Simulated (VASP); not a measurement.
# HfO2 (Fm-3m) in VASP: notebook

HfO2 is run at these levels: LDA; tasks: single point.

Program: VASP 6.6.1. These are calculated values, not measurements. Logs are shortened: lines on timing, memory, paths and dates and some standing lists are left out, and cuts for length are marked.

### 1 The cell of the first run

It takes space group Fm-3m (No. 225, cubic). The conventional cell has a = 5.002 Å, b = 5.002 Å, c = 5.002 Å, α = 90.00°, β = 90.00°, γ = 90.00°. Within 2.9 Å of Hf (site symmetry m-3m) lie 8 O at 2.17 Å. O (site symmetry -43m) has 4 Hf at 2.17 Å and 6 O at 2.50 Å within 2.9 Å.

### 2 Single point, LDA

INCAR reads:

```
  PREC = Accurate
  ENCUT = 600
  EDIFF = 1E-6
  ISMEAR = 0
  SIGMA = 0.02
  LREAL = False
  LASPH = True
  NELM = 120
  ALGO = Normal
  ISIF = 2
  LWAVE = False
  LCHARG = True
  LELF = True
  LVHAR = True
  NBANDS = 18
  GGA_COMPAT = False
```

KPOINTS reads:

```
Automatic mesh
0
Gamma
  8 8 8
```

POSCAR reads:

```
HfO2
1.0
    0.0000000000      2.5008846571      2.5008846571
    2.5008846571      0.0000000000      2.5008846571
    2.5008846571      2.5008846571      0.0000000000
Hf O
1 2
Direct
    0.0000000000      0.0000000000      0.0000000000
    0.2500000000      0.2500000000      0.2500000000
    0.7500000000      0.7500000000      0.7500000000
```

Potentials or basis: VASP PAW LDA potentials, release 64 (Hf_pv, O).

Command:

```
$ cat potpaw_LDA.64/Hf_pv/POTCAR potpaw_LDA.64/O/POTCAR > POTCAR
$ mpirun -np 1 vasp_std > vasp.out
```

OUTCAR:

```text
PREC = Accurate
   ENCUT = 600
   EDIFF = 1E-6
   ISMEAR = 0
   LREAL = False
   LASPH = True
   NELM = 120
   ISIF = 2

 ion  position               nearest neighbor table
   1  0.000  0.000  0.000-   3 2.17   2 2.17   3 2.17   2 2.17   3 2.17   3 2.17   2 2.17   2 2.17

   2  0.250  0.250  0.250-   1 2.17   1 2.17   1 2.17   1 2.17
   3  0.750  0.750  0.750-   1 2.17   1 2.17   1 2.17   1 2.17

  LATTYP: Found a face centered cubic cell.
 ALAT       =     5.0017693142

  Lattice vectors:

 A1 = (   0.0000000000,   2.5008846571,   2.5008846571)
 A2 = (   2.5008846571,   0.0000000000,   2.5008846571)
 A3 = (   2.5008846571,   2.5008846571,   0.0000000000)

Analysis of symmetry for initial positions (statically):
=====================================================================
 Subroutine PRICEL returns:
 Original cell was already a primitive cell.

 Routine SETGRP: Setting up the symmetry group for a
 face centered cubic supercell.

 Subroutine GETGRP returns: Found 48 space group operations
 (whereof 48 operations were pure point group operations)
 out of a pool of 48 trial point group operations.

The static configuration has the point symmetry O_h .

Analysis of symmetry for dynamics (positions and initial velocities):
=====================================================================
 Subroutine PRICEL returns:
 Original cell was already a primitive cell.

 Routine SETGRP: Setting up the symmetry group for a
 face centered cubic supercell.

 Subroutine GETGRP returns: Found 48 space group operations
 (whereof 48 operations were pure point group operations)
 out of a pool of 48 trial point group operations.

The dynamic configuration has the point symmetry O_h .

 Subroutine INISYM returns: Found 48 space group operations
 (whereof 48 operations are pure point group operations),
 and found     1 'primitive' translations

----------------------------------------------------------------------------------------

                                     Primitive cell

  volume of cell :      31.2832

  direct lattice vectors                    reciprocal lattice vectors
     0.000000000  2.500884657  2.500884657    -0.199929252  0.199929252  0.199929252
     2.500884657  0.000000000  2.500884657     0.199929252 -0.199929252  0.199929252
     2.500884657  2.500884657  0.000000000     0.199929252  0.199929252 -0.199929252

  length of vectors
     3.536785000  3.536785000  3.536785000     0.346287623  0.346287623  0.346287623

  position of ions in fractional coordinates (direct lattice)
     0.000000000  0.000000000  0.000000000
     0.250000000  0.250000000  0.250000000
     0.750000000  0.750000000  0.750000000

  ion indices of the primitive-cell ions
   primitive index   ion index
                 1           1
                 2           2
                 3           3

----------------------------------------------------------------------------------------

 KPOINTS: Automatic mesh

Automatic generation of k-mesh.
 Grid dimensions read from file:
 generate k-points for:    8    8    8

 Generating k-lattice:

  Cartesian coordinates                     Fractional coordinates (reciprocal lattice)
    -0.024991157  0.024991157  0.024991157     0.125000000  0.000000000  0.000000000
     0.024991157 -0.024991157  0.024991157     0.000000000  0.125000000  0.000000000
     0.024991157  0.024991157 -0.024991157     0.000000000  0.000000000  0.125000000

  Length of vectors
     0.043285953  0.043285953  0.043285953

  Shift w.r.t. Gamma in fractional coordinates (k-lattice)
     0.000000000  0.000000000  0.000000000

 Subroutine IBZKPT returns following result:
 ===========================================

 Found     29 irreducible k-points:

 Following reciprocal coordinates:
            Coordinates               Weight
  0.000000  0.000000  0.000000      1.000000
  0.125000  0.000000  0.000000      8.000000
  0.250000  0.000000  0.000000      8.000000
  0.375000  0.000000  0.000000      8.000000
  0.500000  0.000000  0.000000      4.000000
  0.125000  0.125000  0.000000      6.000000
[... 16 lines left out ...]
  0.500000  0.250000  0.125000     48.000000
 -0.375000  0.250000  0.125000     24.000000
 [... further k-points ...]
   k-points           NKPTS =     29   k-points in BZ     NKDIM =     29   number of bands    NBANDS=     18
   number of dos      NEDOS =    301   number of ions     NIONS =      3
   total plane-waves  NPLWV =  21952
   dimension x,y,z NGX =    28 NGY =   28 NGZ =   28
   dimension x,y,z NGXF=    56 NGYF=   56 NGZF=   56
   ions per type =               1   2
   NGX,Y,Z   is equivalent  to a cutoff of  13.16, 13.16, 13.16 a.u.
   NGXF,Y,Z  is equivalent  to a cutoff of  26.32, 26.32, 26.32 a.u.
 SYSTEM =  unknown system
   PREC   = accura    normal or accurate (medium, high low for compatibility)
   ISTART =      0    job   : 0-new  1-cont  2-samecut
   ICHARG =      2    charge: 1-file 2-atom 10-const
   ISPIN  =      1    spin polarized calculation?
   LNONCOLLINEAR =      F non collinear calculations
   LSORBIT =      F    spin-orbit coupling
   LASPH  =      T    aspherical Exc in radial PAW
   ENCUT  =  600.0 eV  44.10 Ry    6.64 a.u.   7.06  7.06  7.06*2*pi/ulx,y,z
   NELM   =    120;   NELMIN=  2; NELMDL= -5     # of ELM steps
   EDIFF  = 0.1E-05   stopping-criterion for ELM
   LREAL  =      F    real-space projection
   EDIFFG = 0.1E-04   stopping-criterion for IOM
   NSW    =      0    number of steps for IOM
   IBRION =     -1    ionic relax: 0-MD 1-quasi-New 2-CG
   NFREE  =      0    steps in history (QN), initial steepest desc. (CG)
   ISIF   =      2    stress and relaxation
   ISYM   =      2    0-nonsym 1-usesym 2-fastsym
   POTIM  = 0.5000    time-step for ionic-motion
   TEBEG  =    0.0;   TEEND  =   0.0 temperature during run
   PSTRESS=    0.0 pullay stress
   NELECT =      22.0000    total number of electrons
   NUPDOWN=      -1.0000    fix difference up-down
   EMIN   =  10.00;   EMAX   =-10.00  energy-range for DOS
   EFERMI =   0.00;   METHOD = LEGACY
   ISMEAR =     0;   SIGMA  =   0.02  broadening in eV -4-tet -1-fermi 0-gaus
   EFERMI_NEDOS =   21; number of points for ismear=-14 and -15
   IALGO  =     38    algorithm
   IMIX   =      4    mixing-type and parameters
     AMIX     =   0.40;   BMIX     =  1.00
     AMIX_MAG =   1.60;   BMIX_MAG =  1.00
  volume/ion in A,a.u.               =      10.43        70.37
  Fermi-wavevector in a.u.,A,eV,Ry     =   1.455835  2.751129 28.836931  2.119455
  Thomas-Fermi vector in A             =   2.572823
   LORBIT       =      0    0 simple, 1 ext, 2 COOP (PROOUT), +10 PAW based schemes
   GGA     = CA    functional components
   LHFCALC =     F    Hartree Fock is set to
   AEXX    =    0.0000 exact exchange contribution
   IVDW    =     0    specifies the selected vdW correction
   LEPSILON=     F    determine dielectric tensor
   LRPA    =     F    only Hartree local field effects (RPA)
 non-spin polarized calculation
 Gauss-broadening in eV      SIGMA  =   0.02
  energy-cutoff  :      600.00
  volume of cell :       31.28
 maximum number of plane-waves:      1056
   NGX = 15   NGY = 15   NGZ = 15

 number of electron      22.0000000 magnetization

 Free energy of the ion-electron system (eV)
  ---------------------------------------------------
  ext. energy  EPLUGINS =         0.00000000
  ---------------------------------------------------
  free energy    TOTEN  =       -33.07377637 eV

  energy without entropy =      -33.07377637  energy(sigma->0) =      -33.07377637

 E-fermi :   4.5950     XC(G=0): -12.5262

 val. band max:        4.4136080787   @ k =   0.5000   0.5000   0.0000
 cond. band min:       8.1159596906   @ k =   0.5000   0.5000   0.0000
 fundamental gap:      3.7023516118
 Fermi energy:         4.5950288273

 k-point     1 :       0.0000    0.0000    0.0000
  band No.  band energies     occupation
      1     -24.8993      2.00000
      2     -24.8993      2.00000
      3     -24.8993      2.00000
      4     -14.3195      2.00000
      5     -10.9473      2.00000
      6      -1.2501      2.00000
[... 10 lines left out ...]
     17      15.2999      0.00000
     18      17.2680      0.00000

 k-point     2 :       0.1250    0.0000    0.0000
  band No.  band energies     occupation
      1     -24.9848      2.00000
      2     -24.9085      2.00000
      3     -24.9085      2.00000
      4     -14.0810      2.00000
      5     -11.1460      2.00000
      6      -1.0897      2.00000
[... 10 lines left out ...]
     17      15.0019      0.00000
     18      17.2501      0.00000

 k-point     3 :       0.2500    0.0000    0.0000
  band No.  band energies     occupation
      1     -25.1813      2.00000
      2     -24.9305      2.00000
      3     -24.9305      2.00000
      4     -13.5252      2.00000
      5     -11.5287      2.00000
      6      -0.6980      2.00000
[... 10 lines left out ...]
     17      14.4813      0.00000
     18      17.1677      0.00000

 k-point     4 :       0.3750    0.0000    0.0000
  band No.  band energies     occupation
      1     -25.3656      2.00000
      2     -24.9523      2.00000
      3     -24.9523      2.00000
      4     -13.0819      2.00000
      5     -11.6998      2.00000
      6      -0.3192      2.00000
[... 375 lines left out ...]
      4     -13.0362      2.00000
      5     -11.8229      2.00000
      6      -0.6758      2.00000
[... 10 lines left out ...]
     17      14.5587      0.00000
     18      17.2334      0.00000

 k-point    23 :       0.5000    0.2500    0.1250
  band No.  band energies     occupation
      1     -25.3303      2.00000
      2     -25.0895      2.00000
      3     -24.9838      2.00000
      4     -12.6221      2.00000
      5     -11.9576      2.00000
      6      -0.6888      2.00000
[... 10 lines left out ...]
     17      15.3470      0.00000
     18      17.2227      0.00000

 k-point    24 :      -0.3750    0.2500    0.1250
  band No.  band energies     occupation
      1     -25.3654      2.00000
      2     -25.1171      2.00000
      3     -24.9962      2.00000
      4     -12.5544      2.00000
      5     -11.8875      2.00000
      6      -0.6922      2.00000
[... 10 lines left out ...]
     17      15.4352      0.00000
     18      17.2191      0.00000

 [... further k-points ...]

------------------------ aborting loop because EDIFF is reached ----------------------------------------

  FORCE on cell =-STRESS in cart. coord.  units (eV):
  Direction    XX          YY          ZZ          XY          YZ          ZX
  --------------------------------------------------------------------------------------
  -------------------------------------------------------------------------------------
  Total       -0.7103046     -0.7103046     -0.7103046      0.0000000      0.0000000     -0.0000000
  in kB      -36.3784545    -36.3784545    -36.3784545      0.0000000      0.0000000     -0.0000000
  external PRESSURE =     -36.3784545 kB  Pullay stress =       0.0000000 kB

 VOLUME and BASIS-vectors are now :
 -----------------------------------------------------------------------------
  energy-cutoff  :      600.00
  volume of cell :       31.28
      direct lattice vectors                 reciprocal lattice vectors
     0.000000000  2.500884657  2.500884657    -0.199929252  0.199929252  0.199929252
     2.500884657  0.000000000  2.500884657     0.199929252 -0.199929252  0.199929252
     2.500884657  2.500884657  0.000000000     0.199929252  0.199929252 -0.199929252

 POSITION                                       TOTAL-FORCE (eV/Angst)
 -----------------------------------------------------------------------------------
      0.00000      0.00000      0.00000         0.000000     -0.000000      0.000000
      1.25044      1.25044      1.25044        -0.000000     -0.000000     -0.000000
      3.75133      3.75133      3.75133         0.000000      0.000000      0.000000
 -----------------------------------------------------------------------------------
    total drift:                                0.000000      0.000000      0.000000

  FREE ENERGIE OF THE ION-ELECTRON SYSTEM (eV)
  ---------------------------------------------------
  free  energy   TOTEN  =       -33.0737763670 eV

  energy  without entropy=      -33.0737763670  energy(sigma->0) =      -33.07377637
```

It took 18 s on 1 thread of Intel Xeon 8259CL, shared host; peak memory 0.12 GiB.

Results:

| Item | Value |
| --- | --- |
| Free energy | -33.0738 eV |
| Pressure | -3.6 GPa |
| Band gap on the k mesh | 3.70 eV |

Caveat: the cell stands under tension; spin-orbit coupling is left out, which moves the levels of the heavy elements. A k mesh can miss the band edges.

### 3 Single point, LDA

INCAR reads:

```
SYSTEM = HfO2
ALGO     = Normal         ! electronic algorithm
EDIFF    = 1E-6           ! SCF threshold, eV
ENCUT    = 600            ! plane-wave cutoff, eV
GGA_COMPAT= .False.      
ISIF     = 2              ! what is computed and relaxed
ISMEAR   = 0              ! smearing method
LASPH    = .True.         ! aspherical terms in the spheres
LCHARG   = .False.        ! write CHGCAR
LREAL    = .False.        ! projectors in reciprocal space
LWAVE    = .False.        ! write WAVECAR
NBANDS   = 18             ! bands
NELM     = 120            ! most SCF steps
PREC     = Accurate       ! precision mode
SIGMA    = 0.02           ! smearing width, eV
```

KPOINTS reads:

```
k-points
0
Gamma
  8 8 8
  0 0 0
```

POSCAR is that of step 2.

Potentials or basis: VASP PAW LDA potentials, release 64 (Hf_pv, O).

Command:

```
$ cat potpaw_LDA.64/Hf_pv/POTCAR potpaw_LDA.64/O/POTCAR > POTCAR
$ mpirun -np 1 vasp_std > vasp.out
```

Wall time 16 s (1 thread of Intel Xeon 8259CL, shared host); peak memory 0.12 GiB.

The run converged. Its results:

```yaml
Free_energy: -33.0738 eV
Pressure: -3.6 GPa
Band_gap_on_the_k_mesh: 3.70 eV
```

Levels at points of the mesh, in eV from the valence-band top:
```tsv
k point	band 9	band 10	band 11	band 12	band 13	band 14
(0.00, 0.00, 0.00)	-0.63	-0.63	-0.63	3.78	3.78	6.02
(0.50, 0.00, 0.00)	-2.85	-1.88	-1.88	4.57	4.57	7.33
(0.50, 0.50, 0.00)	-1.62	-1.62	0.00	3.70	5.54	6.97
```

Caveat: the cell stands under tension; spin-orbit coupling is left out, which moves the levels of the heavy elements. A k mesh can miss the band edges.
